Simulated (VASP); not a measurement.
# InSbH3 in VASP: single point with PBEsol

Aim: the single point of InSbH3 with PBEsol.

All numbers are computed with VASP 6.6.1; they aren't measurements. Logs are shortened: lines on timing, memory, paths and dates and some standing lists are left out, and cuts for length are marked.

### Step 1. The cell of the first run

The cell holds a wire or tube with vacuum around it, 20 atoms: a = 15.900 Å, b = 17.800 Å, c = 6.340 Å, α = 90.00°, β = 90.00°, γ = 90.00°.

### Step 2. Single point, PBEsol

Input file INCAR:

```
PREC = Accurate ; ENCUT = 400
EDIFF = 1E-6 ; ISMEAR = 0
SIGMA = 0.05 ; LREAL = Auto
LASPH = True ; NELM = 120
ALGO = Normal ; ISIF = 2
LWAVE = False ; LCHARG = True
GGA = PS ; LELF = True
LVHAR = True ; NBANDS = 78
GGA_COMPAT = False
```

Input file KPOINTS:

```
regular mesh
0
Gamma
  1 1 9
```

Input file POSCAR:

```
InSbH3
1.0
   15.9000000000      0.0000000000      0.0000000000
    0.0000000000     17.8000000000      0.0000000000
    0.0000000000      0.0000000000      6.3396458822
In Sb H
4 4 12
Direct
    0.6740573496      0.5000000000      0.0000000000
    0.4625082972      0.5000000000      0.5000000000
    0.4379834201      0.3007605483     -0.0579853085
    0.4379834201      0.6992394517      0.0579853085
    0.3644144874      0.5989589379      0.7495919005
    0.3644144874      0.4010410621      0.2504080995
    0.5516616760      0.5894618100      0.2168686255
    0.5516616760      0.4105381900      0.7831313745
    0.7200173238      0.5558198903      0.8103985606
    0.7200173238      0.4441801097      0.1896014394
    0.2898007285      0.5441425119      0.8676778042
    0.2971112321      0.6434871600      0.5818559903
    0.2898007285      0.4558574881      0.1323221958
    0.2971112321      0.3565128400      0.4181440097
    0.6074355029      0.6393879593      0.4000610805
    0.3603700573      0.2858302462      0.7563746661
    0.4910249107      0.2366091319      0.0945015749
    0.3603700573      0.7141697538      0.2436253339
    0.4910249107      0.7633908681      0.9054984251
    0.6074355029      0.3606120407      0.5999389195
```

Potentials or basis: VASP PAW PBE potentials, release 64 (In_d, Sb_d_GW, H).

The run is started by

```bash
$ cat potpaw_PBE.64/In_d/POTCAR potpaw_PBE.64/Sb_d_GW/POTCAR potpaw_PBE.64/H/POTCAR > POTCAR
$ mpirun -np 1 vasp_std > vasp.out
```

OUTCAR:

```text
PREC = Accurate
   ENCUT = 400
   EDIFF = 1E-6
   ISMEAR = 0
   LREAL = Auto
   LASPH = True
   NELM = 120
   ISIF = 2
   GGA = PS

 ion  position               nearest neighbor table
   1  0.674  0.500  0.000-   9 1.72  10 1.72   7 2.87   8 2.87
   2  0.463  0.500  0.500-   7 2.79   8 2.79   5 2.84   6 2.84
   3  0.438  0.301  0.942-  17 1.72  16 1.73   8 2.85   6 2.89
   4  0.438  0.699  0.058-  19 1.72  18 1.73   7 2.85   5 2.89
   5  0.364  0.599  0.750-  12 1.70  11 1.71   2 2.84   4 2.89
   6  0.364  0.401  0.250-  14 1.70  13 1.71   2 2.84   3 2.89
   7  0.552  0.589  0.217-  15 1.71   2 2.79   4 2.85   1 2.87
   8  0.552  0.411  0.783-  20 1.71   2 2.79   3 2.85   1 2.87
   9  0.720  0.556  0.810-   1 1.72
  10  0.720  0.444  0.190-   1 1.72
  11  0.290  0.544  0.868-   5 1.71
  12  0.297  0.643  0.582-   5 1.70
  13  0.290  0.456  0.132-   6 1.71
  14  0.297  0.357  0.418-   6 1.70
  15  0.607  0.639  0.400-   7 1.71
  16  0.360  0.286  0.756-   3 1.73
  17  0.491  0.237  0.095-   3 1.72
  18  0.360  0.714  0.244-   4 1.73
  19  0.491  0.763  0.905-   4 1.72
  20  0.607  0.361  0.600-   8 1.71

  LATTYP: Found a simple orthorhombic cell.
 ALAT       =     6.3396458822
 B/A-ratio  =     2.5080265200
 C/A-ratio  =     2.8077278023

  Lattice vectors:

 A1 = (   0.0000000000,   0.0000000000,   6.3396458822)
 A2 = (  15.9000000000,   0.0000000000,   0.0000000000)
 A3 = (   0.0000000000,  17.8000000000,   0.0000000000)

Analysis of symmetry for initial positions (statically):
=====================================================================
 Subroutine PRICEL returns:
 Original cell was already a primitive cell.

 Routine SETGRP: Setting up the symmetry group for a
 simple orthorhombic supercell.

 Subroutine GETGRP returns: Found  2 space group operations
 (whereof  2 operations were pure point group operations)
 out of a pool of  8 trial point group operations.

The static configuration has the point symmetry C_2 .

Analysis of symmetry for dynamics (positions and initial velocities):
=====================================================================
 Subroutine PRICEL returns:
 Original cell was already a primitive cell.

 Routine SETGRP: Setting up the symmetry group for a
 simple orthorhombic supercell.

 Subroutine GETGRP returns: Found  2 space group operations
 (whereof  2 operations were pure point group operations)
 out of a pool of  8 trial point group operations.

The dynamic configuration has the point symmetry C_2 .

 Subroutine INISYM returns: Found  2 space group operations
 (whereof  2 operations are pure point group operations),
 and found     1 'primitive' translations

----------------------------------------------------------------------------------------

                                     Primitive cell

  volume of cell :    1794.2466

  direct lattice vectors                    reciprocal lattice vectors
    15.900000000  0.000000000  0.000000000     0.062893082  0.000000000  0.000000000
     0.000000000 17.800000000  0.000000000     0.000000000  0.056179775  0.000000000
     0.000000000  0.000000000  6.339645882     0.000000000  0.000000000  0.157737517

  length of vectors
    15.900000000 17.800000000  6.339645882     0.062893082  0.056179775  0.157737517

  position of ions in fractional coordinates (direct lattice)
     0.674057350  0.500000000  0.000000000
     0.462508297  0.500000000  0.500000000
     0.437983420  0.300760548  0.942014691
     0.437983420  0.699239452  0.057985309
     0.364414487  0.598958938  0.749591901
     0.364414487  0.401041062  0.250408099
[... 12 lines left out ...]
     0.491024911  0.763390868  0.905498425
     0.607435503  0.360612041  0.599938919

  ion indices of the primitive-cell ions
   primitive index   ion index
                 1           1
                 2           2
                 3           3
                 4           4
                 5           5
                 6           6
[... 12 lines left out ...]
                19          19
                20          20

----------------------------------------------------------------------------------------

 KPOINTS: regular mesh

Automatic generation of k-mesh.
 Grid dimensions read from file:
 generate k-points for:    1    1    9

 Generating k-lattice:

  Cartesian coordinates                     Fractional coordinates (reciprocal lattice)
     0.062893082  0.000000000  0.000000000     1.000000000  0.000000000  0.000000000
     0.000000000  0.056179775  0.000000000     0.000000000  1.000000000  0.000000000
     0.000000000  0.000000000  0.017526391     0.000000000  0.000000000  0.111111111

  Length of vectors
     0.062893082  0.056179775  0.017526391

  Shift w.r.t. Gamma in fractional coordinates (k-lattice)
     0.000000000  0.000000000  0.000000000

 Subroutine IBZKPT returns following result:
 ===========================================

 Found      5 irreducible k-points:

 Following reciprocal coordinates:
            Coordinates               Weight
  0.000000  0.000000  0.000000      1.000000
  0.000000  0.000000  0.111111      2.000000
  0.000000  0.000000  0.222222      2.000000
  0.000000  0.000000  0.333333      2.000000
  0.000000  0.000000  0.444444      2.000000
   k-points           NKPTS =      5   k-points in BZ     NKDIM =      5   number of bands    NBANDS=     78
   number of dos      NEDOS =    301   number of ions     NIONS =     20
   total plane-waves  NPLWV = 544320
   dimension x,y,z NGX =   108 NGY =  120 NGZ =   42
   dimension x,y,z NGXF=   216 NGYF=  240 NGZF=   84
   ions per type =               4   4  12
   NGX,Y,Z   is equivalent  to a cutoff of  11.29, 11.21, 11.01 a.u.
   NGXF,Y,Z  is equivalent  to a cutoff of  22.58, 22.42, 22.03 a.u.
 SYSTEM =  unknown system
   PREC   = accura    normal or accurate (medium, high low for compatibility)
   ISTART =      0    job   : 0-new  1-cont  2-samecut
   ICHARG =      2    charge: 1-file 2-atom 10-const
   ISPIN  =      1    spin polarized calculation?
   LNONCOLLINEAR =      F non collinear calculations
   LSORBIT =      F    spin-orbit coupling
   LASPH  =      T    aspherical Exc in radial PAW
   ENCUT  =  400.0 eV  29.40 Ry    5.42 a.u.  25.93 29.03 10.34*2*pi/ulx,y,z
   NELM   =    120;   NELMIN=  2; NELMDL= -5     # of ELM steps
   EDIFF  = 0.1E-05   stopping-criterion for ELM
   LREAL  =      T    real-space projection
   EDIFFG = 0.1E-04   stopping-criterion for IOM
   NSW    =      0    number of steps for IOM
   IBRION =     -1    ionic relax: 0-MD 1-quasi-New 2-CG
   NFREE  =      0    steps in history (QN), initial steepest desc. (CG)
   ISIF   =      2    stress and relaxation
   ISYM   =      2    0-nonsym 1-usesym 2-fastsym
   POTIM  = 0.5000    time-step for ionic-motion
   TEBEG  =    0.0;   TEEND  =   0.0 temperature during run
   PSTRESS=    0.0 pullay stress
   NELECT =     124.0000    total number of electrons
   NUPDOWN=      -1.0000    fix difference up-down
   EMIN   =  10.00;   EMAX   =-10.00  energy-range for DOS
   EFERMI =   0.00;   METHOD = LEGACY
   ISMEAR =     0;   SIGMA  =   0.05  broadening in eV -4-tet -1-fermi 0-gaus
   EFERMI_NEDOS =   21; number of points for ismear=-14 and -15
   IALGO  =     38    algorithm
   IMIX   =      4    mixing-type and parameters
     AMIX     =   0.40;   BMIX     =  1.00
     AMIX_MAG =   1.60;   BMIX_MAG =  1.00
  volume/ion in A,a.u.               =      89.71       605.41
  Fermi-wavevector in a.u.,A,eV,Ry     =   0.671823  1.269561  6.140932  0.451346
  Thomas-Fermi vector in A             =   1.747758
   LORBIT       =      0    0 simple, 1 ext, 2 COOP (PROOUT), +10 PAW based schemes
   GGA     = PS    functional components
   LHFCALC =     F    Hartree Fock is set to
   AEXX    =    0.0000 exact exchange contribution
   IVDW    =     0    specifies the selected vdW correction
   LEPSILON=     F    determine dielectric tensor
   LRPA    =     F    only Hartree local field effects (RPA)
 non-spin polarized calculation
 Gauss-broadening in eV      SIGMA  =   0.05
  energy-cutoff  :      400.00
  volume of cell :     1794.25
 maximum number of plane-waves:     32629
 NGX is ok and might be reduce to   108

 number of electron     124.0000037 magnetization

 Free energy of the ion-electron system (eV)
  ---------------------------------------------------
  ext. energy  EPLUGINS =         0.00000000
  ---------------------------------------------------
  free energy    TOTEN  =       -64.14751187 eV

  energy without entropy =      -64.14751187  energy(sigma->0) =      -64.14751187

 E-fermi :  -4.1552     XC(G=0):  -2.3576

 val. band max:       -4.4804361115   @ k =   0.0000   0.0000   0.0000
 cond. band min:      -1.3566081568   @ k =   0.0000   0.0000   0.3333
 fundamental gap:      3.1238279547
 Fermi energy:        -4.1552303867

 k-point     1 :       0.0000    0.0000    0.0000
  band No.  band energies     occupation
      1     -32.1989      2.00000
      2     -32.1987      2.00000
      3     -32.1500      2.00000
      4     -32.1492      2.00000
      5     -32.0981      2.00000
      6     -32.0979      2.00000
[... 66 lines left out ...]
     73       0.5175      0.00000
     74       0.5796      0.00000

 k-point     2 :       0.0000    0.0000    0.1111
  band No.  band energies     occupation
      1     -32.1989      2.00000
      2     -32.1987      2.00000
      3     -32.1500      2.00000
      4     -32.1492      2.00000
      5     -32.0981      2.00000
      6     -32.0979      2.00000
[... 66 lines left out ...]
     73       0.5125      0.00000
     74       0.6357      0.00000

 k-point     3 :       0.0000    0.0000    0.2222
  band No.  band energies     occupation
      1     -32.1989      2.00000
      2     -32.1987      2.00000
      3     -32.1499      2.00000
      4     -32.1493      2.00000
      5     -32.0981      2.00000
      6     -32.0979      2.00000
[... 66 lines left out ...]
     73       0.5638      0.00000
     74       0.7163      0.00000

 k-point     4 :       0.0000    0.0000    0.3333
  band No.  band energies     occupation
      1     -32.1989      2.00000
      2     -32.1987      2.00000
      3     -32.1499      2.00000
      4     -32.1493      2.00000
      5     -32.0980      2.00000
      6     -32.0979      2.00000
[... 66 lines left out ...]
     73       0.6802      0.00000
     74       0.8749      0.00000

 k-point     5 :       0.0000    0.0000    0.4444
  band No.  band energies     occupation
      1     -32.1989      2.00000
      2     -32.1987      2.00000
      3     -32.1498      2.00000
      4     -32.1494      2.00000
      5     -32.0980      2.00000
      6     -32.0980      2.00000
[... 66 lines left out ...]
     73       0.8559      0.00000
     74       0.9626      0.00000
 [bands above 74 left out]

------------------------ aborting loop because EDIFF is reached ----------------------------------------

  FORCE on cell =-STRESS in cart. coord.  units (eV):
  Direction    XX          YY          ZZ          XY          YZ          ZX
  --------------------------------------------------------------------------------------
  -------------------------------------------------------------------------------------
  Total       -0.9048116     -0.8433645     -0.8461204      0.0000000     -0.0825932      0.0000000
  in kB       -0.8079540     -0.7530846     -0.7555455      0.0000000     -0.0737518      0.0000000
  external PRESSURE =      -0.7721947 kB  Pullay stress =       0.0000000 kB

 VOLUME and BASIS-vectors are now :
 -----------------------------------------------------------------------------
  energy-cutoff  :      400.00
  volume of cell :     1794.25
      direct lattice vectors                 reciprocal lattice vectors
    15.900000000  0.000000000  0.000000000     0.062893082  0.000000000  0.000000000
     0.000000000 17.800000000  0.000000000     0.000000000  0.056179775  0.000000000
     0.000000000  0.000000000  6.339645882     0.000000000  0.000000000  0.157737517

 POSITION                                       TOTAL-FORCE (eV/Angst)
 -----------------------------------------------------------------------------------
     10.71751      8.90000      0.00000         0.032958      0.000000     -0.000000
      7.35388      8.90000      3.16982        -0.007845      0.000000     -0.000000
      6.96394      5.35354      5.97204        -0.014677     -0.012186     -0.017697
      6.96394     12.44646      0.36761        -0.014677      0.012186      0.017697
      5.79419     10.66147      4.75215         0.010730     -0.011928      0.010944
      5.79419      7.13853      1.58750         0.010730      0.011928     -0.010944
[... 12 lines left out ...]
      7.80730     13.58836      5.74054         0.004787      0.005873     -0.006729
      9.65822      6.41889      3.80340         0.000712     -0.006257     -0.004378
 -----------------------------------------------------------------------------------
    total drift:                               -0.007709      0.000000     -0.000003

  FREE ENERGIE OF THE ION-ELECTRON SYSTEM (eV)
  ---------------------------------------------------
  free  energy   TOTEN  =       -64.1475118713 eV

  energy  without entropy=      -64.1475118713  energy(sigma->0) =      -64.14751187
```

Wall time 22 min (1 thread of Intel Xeon Platinum 8488C (Sapphire Rapids), shared host); peak memory 1.2 GiB.

Results:

```
Free energy            : -64.1475 eV
Largest force          : 0.033 eV/Å
Band gap on the k mesh : 3.12 eV (least direct gap 3.16 eV)
```

Forces on the atoms (eV/Å):
```
In   0.033  0.000  0.000
In  -0.008  0.000  0.000
In  -0.015 -0.012 -0.018
In  -0.015  0.012  0.018
Sb   0.011 -0.012  0.011
Sb   0.011  0.012 -0.011
Sb  -0.011 -0.007 -0.014
Sb  -0.011  0.007  0.014
H   -0.008 -0.008  0.011
H   -0.008  0.008 -0.011
H   -0.006 -0.007  0.001
H   -0.001  0.007 -0.008
H   -0.006  0.007 -0.001
H   -0.001 -0.007  0.008
H    0.001  0.006  0.004
H    0.013  0.012  0.016
H    0.005 -0.006  0.007
H    0.013 -0.012 -0.016
H    0.005  0.006 -0.007
H    0.001 -0.006 -0.004
```

Caveat: the PAW data sets were made with another functional, which shifts forces and pressure a little; spin-orbit coupling is left out, which moves the levels of the heavy elements.
